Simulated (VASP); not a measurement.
A run of VASP 6.6.1 is set up as follows.

INCAR

```
ALGO     = Normal         # electronic algorithm
EDIFF    = 1E-6           # SCF threshold, eV
ENCUT    = 600            # plane-wave cutoff, eV
GGA      = CA             # functional
GGA_COMPAT= False        
ISIF     = 2              # what is computed and relaxed
ISMEAR   = 1              # smearing method
LASPH    = True           # aspherical terms in the spheres
LCHARG   = False          # write CHGCAR
LREAL    = False          # projectors in reciprocal space
LWAVE    = False          # write WAVECAR
NBANDS   = 33             # bands
NELM     = 120            # most SCF steps
PREC     = Accurate       # precision mode
SIGMA    = 0.1            # smearing width, eV
```

The input KPOINTS:

```
k-points
0
Gamma
  7 7 7
```

POSCAR

```
In3Cu
1.0
    4.4827670000      0.0000000000      0.0000000000
    0.0000000000      4.4827670000      0.0000000000
    0.0000000000      0.0000000000      4.4827670000
In Cu
3 1
Direct
    0.0000000000      0.5000000000      0.5000000000
    0.5000000000      0.0000000000      0.5000000000
    0.5000000000      0.5000000000      0.0000000000
    0.0000000000      0.0000000000      0.0000000000
```

Potentials or basis: VASP PAW LDA potentials, release 64 (In_d, Cu).

Run with:

```sh
$ cat potpaw_LDA.64/In_d/POTCAR potpaw_LDA.64/Cu/POTCAR > POTCAR
$ mpirun -np 1 vasp_std > vasp.out
```

Question: Predict the band gap on the k mesh.

Answer: Zero (bands 25 and 26 overlap by 3.44 eV).

Question: Predict the pressure.

Answer: -4.6 GPa.

Caveat: the cell stands under tension; spin-orbit coupling is left out, which moves the levels of the heavy elements.

The LDA single point behind this (4 atoms in its input) took 1.9 min of wall time on one MPI rank of Intel Xeon 8481C. The host was shared with other jobs.
